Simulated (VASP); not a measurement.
Wanted: the native input for a VASP 6.6.1 run.

```
Task                   : single point
Functional             : PBE
Potentials or basis    : VASP PAW PBE potentials, release 64 (Ta_pv, O)
Cutoff                 : 520 eV
k mesh                 : 6 × 6 × 6
Occupations            : gaussian, width 0.1 eV
Spin                   : no spin polarisation
Dipole correction      : no
Further INCAR settings : ALGO = Normal; EDIFF = 1e-07; NBANDS = 16
```

The structure of TaO lies in POSCAR:

```
TaO
1.0
    2.2095262300     -2.3926234300      0.0000000000
    2.2095262300      2.3926234300      0.0000000000
    0.0000000000      0.0000000000      3.2493227100
Ta O
1 1
Direct
    0.5000000000      0.5000000000      0.1359341600
    0.0000000000      0.0000000000      0.3640658400
```

The input as run:

INCAR

```
SYSTEM = TaO
  PREC = Accurate
  ENCUT = 520
  EDIFF = 1E-7
  ISMEAR = 0
  SIGMA = 0.1
  LREAL = .False.
  LASPH = .True.
  NELM = 100
  ALGO = Normal
  ISIF = 2
  LWAVE = .False.
  LCHARG = .True.
  GGA = PE
  LELF = .True.
  LVHAR = .True.
  NBANDS = 16
```

KPOINTS

```
Automatic mesh
0
Gamma
  6 6 6
  0 0 0
```

Potentials or basis: VASP PAW PBE potentials, release 64 (Ta_pv, O).

Launch:

```console
$ cat potpaw_PBE.64/Ta_pv/POTCAR potpaw_PBE.64/O/POTCAR > POTCAR
$ mpirun -np 1 vasp_std > vasp.out
```

It gave:

```json
{"Pressure": "-33.2 GPa", "Largest force": "2.487 eV/Å"}
```

Caveat: an odd number of electrons without spin polarisation forces a metal; a magnetic or distorted state may lie lower.

It took 12 s on 1 thread of AMD EPYC 9R45 96-Core Processor (Zen 5), with other jobs on the host, peak memory 0.12 GiB.
